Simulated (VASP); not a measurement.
HfSnTeS3:

```
Hf Sn Te S
1.0
     5.38899    0.00000    0.00000
    -2.69449    4.66700    0.00000
     0.00000    0.00000    5.40828
Hf Sn Te S
1 1 1 3
Cartesian
  2.6945 1.5557 0.0000
  0.0000 0.0000 0.0000
  0.0000 3.1113 0.0000
  0.0000 1.5505 2.7041
  1.3517 3.8918 2.7041
  -1.3517 3.8918 2.7041
```

The cell was built from a structure type or drawn by symmetry, and may not be a known phase.

- Program: VASP 6.6.1
- Task: relaxation of cell and atoms
- Functional: PBE
- Potentials or basis: VASP PAW PBE potentials, release 64 (Hf_pv, Sn_d, Te, S)
- Cutoff: 500 eV
- k mesh: 12 × 12 × 8
- Occupations: gaussian, width 0.1 eV
- Spin: no spin polarisation

At the start: pressure -0.3 GPa; volume 22.67 Å³/atom.

Where does the relaxation end?

Over 18 steps the energy falls by 21.3 meV/atom and the volume is 23.27 Å³/atom (+2.7 %); space group P-6m2 (No. 187, to 0.1 Å) before and after.

The path:
| step | energy change (eV) | largest force (eV/Å) | pressure (GPa) | volume (Å³) |
| --- | --- | --- | --- | --- |
| 1 | 0.0000 | 0.0554 | -0.34 | 136.02 |
| 2 | -0.1002 | 0.0380 | 0.95 | 134.99 |
| 3 | -0.1043 | 0.0332 | 1.33 | 134.74 |
| 4 | -0.1203 | 0.0279 | -0.25 | 138.40 |
| 5 | -0.1203 | 0.0279 | -0.22 | 138.31 |
| 6 | -0.1232 | 0.0270 | -0.09 | 138.45 |
| 7 | -0.1257 | 0.0320 | 0.15 | 138.67 |
| 8 | -0.1221 | 0.0316 | 0.69 | 139.05 |
| 9 | -0.1261 | 0.0349 | 0.25 | 138.75 |
| 10 | -0.1262 | 0.0361 | 0.31 | 138.79 |
| 11 | -0.1271 | 0.0343 | -0.05 | 140.01 |
| 12 | -0.1271 | 0.0347 | 0.01 | 139.79 |
| 13 | -0.1273 | 0.0302 | -0.01 | 139.79 |
| 14 | -0.1276 | 0.0161 | -0.08 | 139.77 |
| 15 | -0.1278 | 0.0102 | 0.05 | 139.51 |
| 16 | -0.1278 | 0.0103 | 0.04 | 139.52 |
| 17 | -0.1278 | 0.0075 | 0.04 | 139.55 |
| 18 | -0.1279 | 0.0020 | 0.03 | 139.63 |

Final structure:
```
CELL_PARAMETERS angstrom
5.26293 0.00000 0.00000
-2.63146 4.55783 0.00000
0.00000 0.00000 5.82080
ATOMIC_POSITIONS crystal
Hf 0.66667 0.33333 0.00000
Sn 0.00000 0.00000 0.00000
Te 0.33333 0.66667 0.00000
S 0.16931 0.33861 0.50000
S 0.66139 0.83069 0.50000
S 0.16931 0.83069 0.50000
```

Caveat: this functional lacks dispersion, which binds the layers, so the pressure and a relaxed spacing across them are unreliable.

Timing: the PBE cell relaxation behind this (6 atoms in its input) needed 60 min on one MPI rank of Intel Xeon Platinum 8488C (Sapphire Rapids). The command was `mpirun -np 1 vasp_std > vasp.out`. The host was shared, so the time is rough.
